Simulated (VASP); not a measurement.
# TaN in VASP: a series of runs

TaN is run at these levels: PBE; tasks: single point.

Everything below comes from runs of VASP 6.6.1. Logs are shortened: lines on timing, memory, paths and dates and some standing lists are left out, and cuts for length are marked.

### 1 The cell of the first run

The cell holds a slab with vacuum, 8 atoms: a = 3.123 Å, b = 3.123 Å, c = 22.626 Å, α = 90.00°, β = 90.00°, γ = 90.00°.

### 2 Single point, PBE

File INCAR:

```
SYSTEM = TaN
ALGO     = Normal         ! electronic algorithm
DIPOL    = 0.5 0.5 0.500
EDIFF    = 1E-6           ! SCF threshold, eV
ENCUT    = 520            ! plane-wave cutoff, eV
GGA      = PE             ! functional
IDIPOL   = 3            
ISIF     = 2              ! what is computed and relaxed
ISMEAR   = -1             ! smearing method
LASPH    = .TRUE.         ! aspherical terms in the spheres
LCHARG   = .FALSE.        ! write CHGCAR
LDIPOL   = .TRUE.       
LREAL    = .FALSE.        ! projectors in reciprocal space
LWAVE    = .FALSE.        ! write WAVECAR
NBANDS   = 42             ! bands
NELM     = 100            ! most SCF steps
PREC     = Accurate       ! precision mode
SIGMA    = 0.08           ! smearing width, eV
```

File KPOINTS:

```
k-points
0
G
  13 13 1
  0 0 0
```

File POSCAR:

```
TaN
1.0
    3.1233934549      0.0000000000      0.0000000000
    0.0000000000      3.1233934549      0.0000000000
    0.0000000000      0.0000000000     22.6257000000
Ta N
4 4
Direct
    0.0000000000      0.0000000000      0.3535798212
    0.5000000000      0.5000000000      0.4511932734
    0.0000000000      0.0000000000      0.5488067261
    0.5000000000      0.5000000000      0.6464201788
    0.5000000000      0.5000000000      0.3535798212
    0.0000000000      0.0000000000      0.4511932734
    0.5000000000      0.5000000000      0.5488067261
    0.0000000000      0.0000000000      0.6464201788
```

Potentials or basis: VASP PAW PBE potentials, release 64 (Ta_pv, N).

The run is started by

```sh
> cat potpaw_PBE.64/Ta_pv/POTCAR potpaw_PBE.64/N/POTCAR > POTCAR
> mpirun -np 1 vasp_std > vasp.out
```

OUTCAR:

```text
SYSTEM = TaN
   EDIFF = 1E-6
   ENCUT = 520
   GGA = PE
   ISIF = 2
   ISMEAR = -1
   LASPH = .TRUE.
   LREAL = .FALSE.
   NELM = 100
   PREC = Accurate

 ion  position               nearest neighbor table
   1  0.000  0.000  0.354-   6 2.21   5 2.21   5 2.21   5 2.21   5 2.21   2 3.12   2 3.12   2 3.12
                             2 3.12
   2  0.500  0.500  0.451-   5 2.21   6 2.21   6 2.21   6 2.21   6 2.21   7 2.21   1 3.12   1 3.12
                             1 3.12   1 3.12   3 3.12   3 3.12   3 3.12   3 3.12
   3  0.000  0.000  0.549-   7 2.21   7 2.21   7 2.21   7 2.21   6 2.21   8 2.21   2 3.12   2 3.12
                             2 3.12   2 3.12   4 3.12   4 3.12   4 3.12   4 3.12
   4  0.500  0.500  0.646-   8 2.21   8 2.21   8 2.21   8 2.21   7 2.21   3 3.12   3 3.12   3 3.12
                             3 3.12
   5  0.500  0.500  0.354-   2 2.21   1 2.21   1 2.21   1 2.21   1 2.21
   6  0.000  0.000  0.451-   1 2.21   2 2.21   2 2.21   2 2.21   2 2.21   3 2.21
   7  0.500  0.500  0.549-   3 2.21   3 2.21   3 2.21   3 2.21   2 2.21   4 2.21
   8  0.000  0.000  0.646-   4 2.21   4 2.21   4 2.21   4 2.21   3 2.21

  LATTYP: Found a simple tetragonal cell.
 ALAT       =     3.1233934549
 C/A-ratio  =     7.2439480734

  Lattice vectors:

 A1 = (   3.1233934549,   0.0000000000,   0.0000000000)
 A2 = (   0.0000000000,   3.1233934549,   0.0000000000)
 A3 = (   0.0000000000,   0.0000000000,  22.6257000000)

Analysis of symmetry for initial positions (statically):
=====================================================================
 Subroutine PRICEL returns:
 Original cell was already a primitive cell.

 Routine SETGRP: Setting up the symmetry group for a
 simple tetragonal supercell.

 Subroutine GETGRP returns: Found 16 space group operations
 (whereof  8 operations were pure point group operations)
 out of a pool of 16 trial point group operations.

The static configuration has the point symmetry C_4v.
 The point group associated with its full space group is D_4h.

Analysis of symmetry for dynamics (positions and initial velocities):
=====================================================================
 Subroutine PRICEL returns:
 Original cell was already a primitive cell.

 Routine SETGRP: Setting up the symmetry group for a
 simple tetragonal supercell.

 Subroutine GETGRP returns: Found 16 space group operations
 (whereof  8 operations were pure point group operations)
 out of a pool of 16 trial point group operations.

The dynamic configuration has the point symmetry C_4v.
 The point group associated with its full space group is D_4h.

 Subroutine INISYM returns: Found 16 space group operations
 (whereof  8 operations are pure point group operations),
 and found     1 'primitive' translations

----------------------------------------------------------------------------------------

                                     Primitive cell

  volume of cell :     220.7270

  direct lattice vectors                    reciprocal lattice vectors
     3.123393455  0.000000000  0.000000000     0.320164595  0.000000000  0.000000000
     0.000000000  3.123393455  0.000000000     0.000000000  0.320164595  0.000000000
     0.000000000  0.000000000 22.625700000     0.000000000  0.000000000  0.044197528

  length of vectors
     3.123393455  3.123393455 22.625700000     0.320164595  0.320164595  0.044197528

  position of ions in fractional coordinates (direct lattice)
     0.000000000  0.000000000  0.353579821
     0.500000000  0.500000000  0.451193273
     0.000000000  0.000000000  0.548806726
     0.500000000  0.500000000  0.646420179
     0.500000000  0.500000000  0.353579821
     0.000000000  0.000000000  0.451193273
     0.500000000  0.500000000  0.548806726
     0.000000000  0.000000000  0.646420179

  ion indices of the primitive-cell ions
   primitive index   ion index
                 1           1
                 2           2
                 3           3
                 4           4
                 5           5
                 6           6
                 7           7
                 8           8

----------------------------------------------------------------------------------------

 KPOINTS: k-points

Automatic generation of k-mesh.
 Grid dimensions read from file:
 generate k-points for:   13   13    1

 Generating k-lattice:

  Cartesian coordinates                     Fractional coordinates (reciprocal lattice)
     0.024628046  0.000000000  0.000000000     0.076923077  0.000000000  0.000000000
     0.000000000  0.024628046  0.000000000     0.000000000  0.076923077  0.000000000
     0.000000000  0.000000000  0.044197528     0.000000000  0.000000000  1.000000000

  Length of vectors
     0.024628046  0.024628046  0.044197528

  Shift w.r.t. Gamma in fractional coordinates (k-lattice)
     0.000000000  0.000000000  0.000000000

 Subroutine IBZKPT returns following result:
 ===========================================

 Found     28 irreducible k-points:

 Following reciprocal coordinates:
            Coordinates               Weight
  0.000000  0.000000  0.000000      1.000000
  0.076923  0.000000  0.000000      4.000000
  0.153846  0.000000  0.000000      4.000000
  0.230769  0.000000  0.000000      4.000000
  0.307692  0.000000  0.000000      4.000000
  0.384615  0.000000  0.000000      4.000000
[... 16 lines left out ...]
  0.307692  0.307692  0.000000      4.000000
  0.384615  0.307692  0.000000      8.000000
 [... further k-points ...]
   k-points           NKPTS =     28   k-points in BZ     NKDIM =     28   number of bands    NBANDS=     42
   number of dos      NEDOS =    301   number of ions     NIONS =      8
   total plane-waves  NPLWV =  96768
   dimension x,y,z NGX =    24 NGY =   24 NGZ =  168
   dimension x,y,z NGXF=    48 NGYF=   48 NGZF=  336
   ions per type =               4   4
   NGX,Y,Z   is equivalent  to a cutoff of  12.77, 12.77, 12.34 a.u.
   NGXF,Y,Z  is equivalent  to a cutoff of  25.55, 25.55, 24.69 a.u.
 SYSTEM =  TaN
   PREC   = accura    normal or accurate (medium, high low for compatibility)
   ISTART =      0    job   : 0-new  1-cont  2-samecut
   ICHARG =      2    charge: 1-file 2-atom 10-const
   ISPIN  =      1    spin polarized calculation?
   LNONCOLLINEAR =      F non collinear calculations
   LSORBIT =      F    spin-orbit coupling
   LASPH  =      T    aspherical Exc in radial PAW
   ENCUT  =  520.0 eV  38.22 Ry    6.18 a.u.   5.81  5.81 42.07*2*pi/ulx,y,z
   NELM   =    100;   NELMIN=  2; NELMDL= -5     # of ELM steps
   EDIFF  = 0.1E-05   stopping-criterion for ELM
   LREAL  =      F    real-space projection
   EDIFFG = 0.1E-04   stopping-criterion for IOM
   NSW    =      0    number of steps for IOM
   IBRION =     -1    ionic relax: 0-MD 1-quasi-New 2-CG
   NFREE  =      0    steps in history (QN), initial steepest desc. (CG)
   ISIF   =      2    stress and relaxation
   ISYM   =      2    0-nonsym 1-usesym 2-fastsym
   POTIM  = 0.5000    time-step for ionic-motion
   TEBEG  =    0.0;   TEEND  =   0.0 temperature during run
   PSTRESS=    0.0 pullay stress
   NELECT =      64.0000    total number of electrons
   NUPDOWN=      -1.0000    fix difference up-down
   EMIN   =  10.00;   EMAX   =-10.00  energy-range for DOS
   EFERMI =   0.00;   METHOD = LEGACY
   ISMEAR =    -1;   SIGMA  =   0.08  broadening in eV -4-tet -1-fermi 0-gaus
   EFERMI_NEDOS =   21; number of points for ismear=-14 and -15
   IALGO  =     38    algorithm
   IMIX   =      4    mixing-type and parameters
     AMIX     =   0.40;   BMIX     =  1.00
     AMIX_MAG =   1.60;   BMIX_MAG =  1.00
  volume/ion in A,a.u.               =      27.59       186.19
  Fermi-wavevector in a.u.,A,eV,Ry     =   1.083552  2.047616 15.974390  1.174085
  Thomas-Fermi vector in A             =   2.219621
   LORBIT       =      0    0 simple, 1 ext, 2 COOP (PROOUT), +10 PAW based schemes
   GGA     = PE    functional components
   LHFCALC =     F    Hartree Fock is set to
   AEXX    =    0.0000 exact exchange contribution
   IVDW    =     0    specifies the selected vdW correction
   LEPSILON=     F    determine dielectric tensor
   LRPA    =     F    only Hartree local field effects (RPA)
 non-spin polarized calculation
  energy-cutoff  :      520.00
  volume of cell :      220.73
 maximum number of plane-waves:      5990
 NGX is ok and might be reduce to    24

 dipolmoment           0.000000      0.000000     -0.000000 electrons x Angstroem

 number of electron      63.9999999 magnetization

 dipolmoment           0.000000      0.000000      0.000000 electrons x Angstroem

 Free energy of the ion-electron system (eV)
  ---------------------------------------------------
  ext. energy  EPLUGINS =         0.00000000
  ---------------------------------------------------
  free energy    TOTEN  =       -85.53868951 eV

  energy without entropy =      -85.45748973  energy(sigma->0) =      -85.49808962

 E-fermi :   1.4537     XC(G=0):  -6.2165

 val. band max:        1.4269457633   @ k =   0.1538   0.1538   0.0000
 cond. band min:       1.4598284042   @ k =   0.3077   0.0000   0.0000
 fundamental gap:      0.0328826409
 Fermi energy:         1.4536550670

 k-point     1 :       0.0000    0.0000    0.0000
  band No.  band energies     occupation
      1     -34.8623      2.00000
      2     -34.7571      2.00000
      3     -34.5325      2.00000
      4     -34.4981      2.00000
      5     -34.4981      2.00000
      6     -34.4325      2.00000
[... 34 lines left out ...]
     41       2.7684      0.00000
     42       3.0608      0.00000
[... 994 lines left out ...]
      2     -34.8429      2.00000
      3     -34.7970      2.00000
      4     -34.7659      2.00000
      5     -34.6543      2.00000
      6     -34.6395      2.00000
[... 34 lines left out ...]
     41       4.2618      0.00000
     42       4.3771      0.00000

 [... further k-points ...]

------------------------ aborting loop because EDIFF is reached ----------------------------------------

 vacuum level on the upper side and lower side of the slab       (xc-potential included)        -0.190        -0.190

  FORCE on cell =-STRESS in cart. coord.  units (eV):
  Direction    XX          YY          ZZ          XY          YZ          ZX
  --------------------------------------------------------------------------------------
  -------------------------------------------------------------------------------------
  Total       -8.1367861     -8.1367861     -0.8815465      0.0000000      0.0000000      0.0000000
  in kB      -59.0619883    -59.0619883     -6.3988274      0.0000000      0.0000000      0.0000000
  external PRESSURE =     -41.5076013 kB  Pullay stress =       0.0000000 kB

 VOLUME and BASIS-vectors are now :
 -----------------------------------------------------------------------------
  energy-cutoff  :      520.00
  volume of cell :      220.73
      direct lattice vectors                 reciprocal lattice vectors
     3.123393455  0.000000000  0.000000000     0.320164595  0.000000000  0.000000000
     0.000000000  3.123393455  0.000000000     0.000000000  0.320164595  0.000000000
     0.000000000  0.000000000 22.625700000     0.000000000  0.000000000  0.044197528

 POSITION                                       TOTAL-FORCE (eV/Angst)
 -----------------------------------------------------------------------------------
      0.00000      0.00000      7.99999        -0.000000     -0.000000      2.081075
      1.56170      1.56170     10.20856        -0.000000     -0.000000     -0.853907
      0.00000      0.00000     12.41714        -0.000000      0.000000      0.853907
      1.56170      1.56170     14.62571         0.000000     -0.000000     -2.081075
      1.56170      1.56170      7.99999        -0.000000      0.000000     -1.340516
      0.00000      0.00000     10.20856        -0.000000      0.000000     -1.002443
      1.56170      1.56170     12.41714        -0.000000     -0.000000      1.002443
      0.00000      0.00000     14.62571         0.000000     -0.000000      1.340516
 -----------------------------------------------------------------------------------
    total drift:                                0.000000     -0.000000      0.000028

  FREE ENERGIE OF THE ION-ELECTRON SYSTEM (eV)
  ---------------------------------------------------
  free  energy   TOTEN  =       -85.5386895129 eV

  energy  without entropy=      -85.4574897266  energy(sigma->0) =      -85.49808962

 vacuum level on the upper side and lower side of the slab         4.979         4.979
```

Run time: 3.4 min. Hardware: 1 thread of Intel Xeon 6975P-C (Granite Rapids), shared host; peak memory 0.42 GiB.

What came out:

```yaml
Free_energy: -85.5387 eV
Largest_force: 2.081 eV/Å
Band_gap_on_the_k_mesh: zero (bands 32 and 33 overlap by 2.37 eV)
```

Forces on the atoms (eV/Å):
```
Ta   0.000  0.000  2.081
Ta   0.000  0.000 -0.854
Ta   0.000  0.000  0.854
Ta   0.000  0.000 -2.081
N    0.000  0.000 -1.341
N    0.000  0.000 -1.002
N    0.000  0.000  1.002
N    0.000  0.000  1.341
```

Levels at points of the mesh, in eV from the Fermi level:
| k point | band 28 | band 29 | band 30 | band 31 | band 32 | band 33 | band 34 | band 35 | band 36 | band 37 |
| --- | --- | --- | --- | --- | --- | --- | --- | --- | --- | --- |
| (0.00, 0.00, 0.00) | -3.75 | -3.39 | -3.39 | -3.07 | -2.27 | -0.99 | -0.99 | -0.82 | 0.35 | 0.37 |

Caveat: spin-orbit coupling is left out, which moves the levels of the heavy elements.

(Continued in part 2 of 2.)

The gap in the log of VASP goes by the Fermi energy; the results here count the filled bands.